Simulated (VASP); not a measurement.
Write the native input for VASP 6.6.1 that does the following.

* Task: single point
* Functional: PBE
* Potentials or basis: VASP PAW PBE potentials, release 64 (Al, N, F)
* Cutoff: 520 eV
* k mesh: 1 × 1 × 1
* Occupations: fermi-dirac, width 0.01 eV
* Spin: collinear spin
* Fixed moment: 1 μB
* Dipole correction: no
* Further INCAR settings: LREAL = Auto; ALGO = Normal; EDIFF = 1e-06; NBANDS = 94

The structure of Al16N16F (a cell with a defect) lies in POSCAR:

```
Al16N16F
1.0
    6.2595139092      0.0000000618      0.0000000000
   -3.1297570081      5.4208980298      0.0000000000
    0.0000000000      0.0000000000     10.0348065900
Al N F
16 16 1
Direct
    0.3252284164      0.1626575839      0.2479560226
    0.1666498035      0.3332866012      0.4996639437
    0.3333798557      0.1668032549      0.7485926316
    0.1683274112      0.3366107746      0.9945047418
    0.3333322336      0.6666489183      0.2424851033
    0.1668386244      0.8336148914      0.4997113454
    0.3333679321      0.6667326332      0.7457054583
    0.1684293816      0.8318623464      0.9943922190
    0.8374560021      0.1626489791      0.2479175265
    0.6667920943      0.3335977326      0.5075663848
    0.8334437446      0.1668065412      0.7485691418
    0.6668399762      0.3336548524      0.9998759054
    0.8375981626      0.6751859115      0.2477293353
    0.6667851242      0.8336139972      0.4997357767
    0.8335534320      0.6670891464      0.7484618276
    0.6634449635      0.8318512960      0.9943753920
    0.3433429817      0.1717674031      0.4561413093
    0.1730303790      0.3460668925      0.1827686847
    0.3341657092      0.1671731073      0.9426243331
    0.1667756373      0.3335206818      0.6943574338
    0.3333780976      0.6667378364      0.4395094994
    0.1732515150      0.8270499061      0.1826553648
    0.3333329408      0.6666648276      0.9345061949
    0.1669818758      0.8335311525      0.6944487248
    0.8284078186      0.1717587099      0.4562366664
    0.6668354653      0.3336766722      0.1990572705
    0.8330452211      0.1671647299      0.9425933902
    0.6667943418      0.3335983130      0.7025992360
    0.8285779851      0.6571864962      0.4566790211
    0.6537972262      0.8270679156      0.1826310958
    0.8331862520      0.6663349662      0.9425491239
    0.6665357989      0.8335071341      0.6944620092
   -0.0002092221     -0.0002942852      0.3181371613
```

The input as run:

INCAR

```
ALGO = Normal
EDIFF = 1E-6
ENCUT = 520
GGA = PE
GGA_COMPAT = F
ISIF = 2
ISMEAR = -1
ISPIN = 2
LASPH = T
LCHARG = F
LORBIT = 11
LREAL = Auto
LWAVE = F
MAGMOM = 0 0 0 0 0 0 0 0 0 0 0 0 0 0 0 0 0.06 0.05 0.05 0.05 0.03 0.05 0.07 0.05 0.06 0.06 0.05 0.07 0.06 0.05 0.05 0.05 0.02
NBANDS = 94
NELM = 200
NUPDOWN = 1.0
PREC = Accurate
SIGMA = 0.01
```

KPOINTS

```
k-points
0
Gamma
  1 1 1
```

Potentials or basis: VASP PAW PBE potentials, release 64 (Al, N, F).

Launch:

```sh
$ cat potpaw_PBE.64/Al/POTCAR potpaw_PBE.64/N/POTCAR potpaw_PBE.64/F/POTCAR > POTCAR
$ mpirun -np 1 vasp_gam > vasp.out
```

Results of the run:

```yaml
Pressure: 5.8 GPa
Largest_force: 0.022 eV/Å
Net_moment: 1.00 μB per cell
Site_moments: Al -0.00; N +0.06, +0.05, +0.04, +0.03 (each value once); F +0.01 μB
Valence_electrons_inside_the_program's_atomic_spheres: Al 0.73, 0.78, 0.79, 0.83, 0.80, 0.85, 0.77 (each value once); N 3.87, 3.89, 3.85, 3.88, 3.83 (each value once); F 6.25
```

Caveat: the k points lie up to 1.16 Å⁻¹ apart, too coarse for converged energies, forces and pressures; the total moment is fixed, so each spin has its own Fermi level and the state may be an excited one.

Run time: 2 min on 1 thread of Intel Xeon 8481C, on a shared host, peak memory 0.56 GiB.
